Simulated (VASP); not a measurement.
# La4NbO3 (Pm-3m) in VASP: a series of runs

La4NbO3 is run at these levels: PBE; tasks: single point.

All numbers are computed with VASP 6.6.1; they aren't measurements. Logs are shortened: lines on timing, memory, paths and dates and some standing lists are left out, and cuts for length are marked.

### Step 1. The cell of the first run

It takes space group Pm-3m (No. 221, cubic). Conventional cell: a = 5.392 Å, b = 5.392 Å, c = 5.392 Å, α = 90.00°, β = 90.00°, γ = 90.00°. La (site symmetry m-3m) has 6 O at 2.70 Å within 3.6 Å. Within 3.6 Å of La (site symmetry 4/mmm) lie 2 Nb at 2.70 Å and 4 O at 2.70 Å. Within 3.6 Å of Nb (site symmetry m-3m) lie 6 La at 2.70 Å. Within 3.6 Å of O (site symmetry 4/mmm) lie 6 La at 2.70 Å.

### Step 2. Single point, PBE

File INCAR:

```
PREC = Accurate
ENCUT = 600
EDIFF = 1E-6
ISMEAR = 0
SIGMA = 0.2
LREAL = F
LASPH = T
NELM = 200
ALGO = Normal
ISIF = 2
LWAVE = F
LCHARG = T
GGA = PE
LELF = T
LVHAR = T
NBANDS = 48
GGA_COMPAT = F
LMAXMIX = 6
```

File KPOINTS:

```
regular mesh
0
Gamma
  3 3 3
```

File POSCAR:

```
La4NbO3
1.0
    5.3916718872      0.0000000000      0.0000000000
    0.0000000000      5.3916718872      0.0000000000
    0.0000000000      0.0000000000      5.3916718872
La Nb O
4 1 3
Direct
    0.0000000000      0.0000000000      0.0000000000
    0.5000000000      0.0000000000      0.5000000000
    0.5000000000      0.5000000000      0.0000000000
    0.0000000000      0.5000000000      0.5000000000
    0.5000000000      0.5000000000      0.5000000000
    0.5000000000      0.0000000000      0.0000000000
    0.0000000000      0.5000000000      0.0000000000
    0.0000000000      0.0000000000      0.5000000000
```

Potentials or basis: VASP PAW PBE potentials, release 64 (La, Nb_sv, O).

Started as:

```
> cat potpaw_PBE.64/La/POTCAR potpaw_PBE.64/Nb_sv/POTCAR potpaw_PBE.64/O/POTCAR > POTCAR
> mpirun -np 1 vasp_std > vasp.out
```

OUTCAR:

```text
PREC = Accurate
   ENCUT = 600
   EDIFF = 1E-6
   ISMEAR = 0
   LREAL = F
   LASPH = T
   NELM = 200
   ISIF = 2
   GGA = PE

 ion  position               nearest neighbor table
   1  0.000  0.000  0.000-   6 2.70   7 2.70   8 2.70   8 2.70   7 2.70   6 2.70
   2  0.500  0.000  0.500-   5 2.70   6 2.70   8 2.70   6 2.70   5 2.70   8 2.70
   3  0.500  0.500  0.000-   5 2.70   6 2.70   7 2.70   5 2.70   6 2.70   7 2.70
   4  0.000  0.500  0.500-   5 2.70   7 2.70   8 2.70   7 2.70   8 2.70   5 2.70
   5  0.500  0.500  0.500-   2 2.70   3 2.70   4 2.70   3 2.70   2 2.70   4 2.70
   6  0.500  0.000  0.000-   1 2.70   2 2.70   3 2.70   2 2.70   3 2.70   1 2.70
   7  0.000  0.500  0.000-   1 2.70   3 2.70   4 2.70   4 2.70   1 2.70   3 2.70
   8  0.000  0.000  0.500-   1 2.70   2 2.70   4 2.70   1 2.70   4 2.70   2 2.70

  LATTYP: Found a simple cubic cell.
 ALAT       =     5.3916718872

  Lattice vectors:

 A1 = (   5.3916718872,   0.0000000000,   0.0000000000)
 A2 = (   0.0000000000,   5.3916718872,   0.0000000000)
 A3 = (   0.0000000000,   0.0000000000,   5.3916718872)

Analysis of symmetry for initial positions (statically):
=====================================================================
 Subroutine PRICEL returns:
 Original cell was already a primitive cell.

 Routine SETGRP: Setting up the symmetry group for a
 simple cubic supercell.

 Subroutine GETGRP returns: Found 48 space group operations
 (whereof 48 operations were pure point group operations)
 out of a pool of 48 trial point group operations.

The static configuration has the point symmetry O_h .

Analysis of symmetry for dynamics (positions and initial velocities):
=====================================================================
 Subroutine PRICEL returns:
 Original cell was already a primitive cell.

 Routine SETGRP: Setting up the symmetry group for a
 simple cubic supercell.

 Subroutine GETGRP returns: Found 48 space group operations
 (whereof 48 operations were pure point group operations)
 out of a pool of 48 trial point group operations.

The dynamic configuration has the point symmetry O_h .

 Subroutine INISYM returns: Found 48 space group operations
 (whereof 48 operations are pure point group operations),
 and found     1 'primitive' translations

----------------------------------------------------------------------------------------

                                     Primitive cell
[... 87 lines left out ...]
   NFREE  =      0    steps in history (QN), initial steepest desc. (CG)
   ISIF   =      2    stress and relaxation
   ISYM   =      2    0-nonsym 1-usesym 2-fastsym
   POTIM  = 0.5000    time-step for ionic-motion
   TEBEG  =    0.0;   TEEND  =   0.0 temperature during run
   PSTRESS=    0.0 pullay stress
   NELECT =      75.0000    total number of electrons
   NUPDOWN=      -1.0000    fix difference up-down
   EMIN   =  10.00;   EMAX   =-10.00  energy-range for DOS
   EFERMI =   0.00;   METHOD = LEGACY
   ISMEAR =     0;   SIGMA  =   0.20  broadening in eV -4-tet -1-fermi 0-gaus
   EFERMI_NEDOS =   21; number of points for ismear=-14 and -15
   IALGO  =     38    algorithm
   IMIX   =      4    mixing-type and parameters
     AMIX     =   0.40;   BMIX     =  1.00
     AMIX_MAG =   1.60;   BMIX_MAG =  1.00
  volume/ion in A,a.u.               =      19.59       132.21
  Fermi-wavevector in a.u.,A,eV,Ry     =   1.280477  2.419751 22.308404  1.639621
  Thomas-Fermi vector in A             =   2.412903
   LORBIT       =      0    0 simple, 1 ext, 2 COOP (PROOUT), +10 PAW based schemes
   GGA     = PE    functional components
   LHFCALC =     F    Hartree Fock is set to
   AEXX    =    0.0000 exact exchange contribution
   IVDW    =     0    specifies the selected vdW correction
   LEPSILON=     F    determine dielectric tensor
   LRPA    =     F    only Hartree local field effects (RPA)
 non-spin polarized calculation
 Gauss-broadening in eV      SIGMA  =   0.20
  energy-cutoff  :      600.00
  volume of cell :      156.74
 maximum number of plane-waves:      5238
 NGX is ok and might be reduce to    48

 number of electron      74.9999993 magnetization

 Free energy of the ion-electron system (eV)
  ---------------------------------------------------
  ext. energy  EPLUGINS =         0.00000000
  ---------------------------------------------------
  free energy    TOTEN  =       -57.98243127 eV

  energy without entropy =      -57.80906176  energy(sigma->0) =      -57.89574652

 E-fermi :  10.0369     XC(G=0): -10.7989

 val. band max:        9.9258267498   @ k =   0.3333   0.3333   0.0000
 cond. band min:      10.0710073980   @ k =   0.3333   0.3333   0.0000
 fundamental gap:      0.1451806481
 Fermi energy:        10.0368531883

 k-point     1 :       0.0000    0.0000    0.0000
  band No.  band energies     occupation
      1     -43.7350      2.00000
      2     -23.5510      2.00000
      3     -22.2779      2.00000
      4     -22.1316      2.00000
      5     -22.1316      2.00000
      6     -20.2124      2.00000
[... 193 lines left out ...]
     47      11.3420      0.00000
     48      11.6476      0.00000

------------------------ aborting loop because EDIFF is reached ----------------------------------------

  FORCE on cell =-STRESS in cart. coord.  units (eV):
  Direction    XX          YY          ZZ          XY          YZ          ZX
  --------------------------------------------------------------------------------------
  -------------------------------------------------------------------------------------
  Total       -0.2414175     -0.2414175     -0.2414175      0.0000000      0.0000000      0.0000000
  in kB       -2.4677941     -2.4677941     -2.4677941      0.0000000      0.0000000      0.0000000
  external PRESSURE =      -2.4677941 kB  Pullay stress =       0.0000000 kB

 VOLUME and BASIS-vectors are now :
 -----------------------------------------------------------------------------
  energy-cutoff  :      600.00
  volume of cell :      156.74
      direct lattice vectors                 reciprocal lattice vectors
     5.391671887  0.000000000  0.000000000     0.185471227  0.000000000  0.000000000
     0.000000000  5.391671887  0.000000000     0.000000000  0.185471227  0.000000000
     0.000000000  0.000000000  5.391671887     0.000000000  0.000000000  0.185471227

 POSITION                                       TOTAL-FORCE (eV/Angst)
 -----------------------------------------------------------------------------------
      0.00000      0.00000      0.00000         0.000000      0.000000      0.000000
      2.69584      0.00000      2.69584         0.000000      0.000000      0.000000
      2.69584      2.69584      0.00000         0.000000      0.000000      0.000000
      0.00000      2.69584      2.69584         0.000000      0.000000      0.000000
      2.69584      2.69584      2.69584         0.000000      0.000000      0.000000
      2.69584      0.00000      0.00000         0.000000      0.000000      0.000000
      0.00000      2.69584      0.00000         0.000000      0.000000      0.000000
      0.00000      0.00000      2.69584         0.000000      0.000000      0.000000
 -----------------------------------------------------------------------------------
    total drift:                                0.000000      0.000000      0.000000

  FREE ENERGIE OF THE ION-ELECTRON SYSTEM (eV)
  ---------------------------------------------------
  free  energy   TOTEN  =       -57.9824312728 eV

  energy  without entropy=      -57.8090617616  energy(sigma->0) =      -57.89574652
```

stdout:

```text
POSCAR found type information on POSCAR LaNbO
 POSCAR found :  3 types and       8 ions
 scaLAPACK will be used
 LDA part: xc-table for (Slater+PW92), standard interpolation
 POSCAR, INCAR and KPOINTS ok, starting setup
 FFT: planning ... GRIDC
 FFT: planning ... GRID_SOFT
 FFT: planning ... GRID
 WAVECAR not read
 entering main loop
```

Run time: 2.6 min. Hardware: 1 thread of Intel Xeon (Emerald Rapids), shared host; peak memory 0.34 GiB.

Results:

```
Free energy            : -57.9824 eV
Pressure               : -0.2 GPa
Band gap on the k mesh : zero (an odd number of electrons rules out a gap without spin polarisation)
```

Caveat: the k points lie up to 0.39 Å⁻¹ apart, too coarse for converged energies and pressures of a metal; spin-orbit coupling is left out, which moves the levels of the heavy elements.

### Step 3. Single point, PBE

File INCAR:

```
  PREC = Accurate
  ENCUT = 600
  EDIFF = 1E-6
  ISMEAR = 0
  SIGMA = 0.2
  LREAL = F
  LASPH = T
  NELM = 200
  ALGO = Normal
  ISIF = 2
  LWAVE = F
  LCHARG = F
  GGA = PE
  NBANDS = 48
  GGA_COMPAT = F
  LMAXMIX = 6
```

File KPOINTS:

```
Automatic mesh
0
Gamma
  3 3 3
```

File POSCAR:

```
La4NbO3
1.0
    5.3925082168      0.0000000000      0.0000000000
    0.0000000000      5.3925082168      0.0000000000
    0.0000000000      0.0000000000      5.3925082168
La Nb O
4 1 3
Direct
    0.5000000000      0.0000000000      0.0000000000
    0.0000000000      0.5000000000      0.0000000000
    0.0000000000      0.0000000000      0.5000000000
    0.5000000000      0.5000000000      0.5000000000
    0.0000000000      0.0000000000      0.0000000000
    0.0000000000      0.5000000000      0.5000000000
    0.5000000000      0.0000000000      0.5000000000
    0.5000000000      0.5000000000      0.0000000000
```

Potentials or basis: VASP PAW PBE potentials, release 64 (La, Nb_sv, O).

Started as:

```
> cat potpaw_PBE.64/La/POTCAR potpaw_PBE.64/Nb_sv/POTCAR potpaw_PBE.64/O/POTCAR > POTCAR
> mpirun -np 1 vasp_std > vasp.out
```

OUTCAR:

```text
PREC = Accurate
   ENCUT = 600
   EDIFF = 1E-6
   ISMEAR = 0
   LREAL = F
   LASPH = T
   NELM = 200
   ISIF = 2
   GGA = PE

 ion  position               nearest neighbor table
   1  0.500  0.000  0.000-   5 2.70   7 2.70   8 2.70   7 2.70   8 2.70   5 2.70
   2  0.000  0.500  0.000-   5 2.70   6 2.70   8 2.70   6 2.70   5 2.70   8 2.70
   3  0.000  0.000  0.500-   5 2.70   6 2.70   7 2.70   5 2.70   6 2.70   7 2.70
   4  0.500  0.500  0.500-   6 2.70   7 2.70   8 2.70   8 2.70   7 2.70   6 2.70
   5  0.000  0.000  0.000-   1 2.70   2 2.70   3 2.70   3 2.70   2 2.70   1 2.70
   6  0.000  0.500  0.500-   2 2.70   3 2.70   4 2.70   2 2.70   3 2.70   4 2.70
[... 396 lines left out ...]
  in kB       -2.8042681     -2.8042681     -2.8042681     -0.0000000      0.0000000      0.0000000
  external PRESSURE =      -2.8042681 kB  Pullay stress =       0.0000000 kB

 VOLUME and BASIS-vectors are now :
 -----------------------------------------------------------------------------
  energy-cutoff  :      600.00
  volume of cell :      156.81
      direct lattice vectors                 reciprocal lattice vectors
     5.392508217  0.000000000  0.000000000     0.185442462  0.000000000  0.000000000
     0.000000000  5.392508217  0.000000000     0.000000000  0.185442462  0.000000000
     0.000000000  0.000000000  5.392508217     0.000000000  0.000000000  0.185442462

 POSITION                                       TOTAL-FORCE (eV/Angst)
 -----------------------------------------------------------------------------------
      2.69625      0.00000      0.00000         0.000000      0.000000      0.000000
      0.00000      2.69625      0.00000         0.000000      0.000000      0.000000
      0.00000      0.00000      2.69625         0.000000      0.000000      0.000000
      2.69625      2.69625      2.69625         0.000000      0.000000      0.000000
      0.00000      0.00000      0.00000         0.000000      0.000000      0.000000
      0.00000      2.69625      2.69625         0.000000      0.000000      0.000000
      2.69625      0.00000      2.69625         0.000000      0.000000      0.000000
      2.69625      2.69625      0.00000         0.000000      0.000000      0.000000
 -----------------------------------------------------------------------------------
    total drift:                                0.000000      0.000000      0.000000

  FREE ENERGIE OF THE ION-ELECTRON SYSTEM (eV)
  ---------------------------------------------------
  free  energy   TOTEN  =       -57.9823115759 eV

  energy  without entropy=      -57.8085610465  energy(sigma->0) =      -57.89543631
```

It took 2.1 min on 1 thread of Intel Xeon 8481C, shared host; peak memory 0.35 GiB.

Results:

```
Free energy            : -57.9823 eV
Pressure               : -0.3 GPa
Band gap on the k mesh : zero (an odd number of electrons rules out a gap without spin polarisation)
```

Caveat: the k points lie up to 0.39 Å⁻¹ apart, too coarse for converged energies and pressures of a metal; spin-orbit coupling is left out, which moves the levels of the heavy elements.

The gap in the log of VASP goes by the Fermi energy; the results here count the filled bands.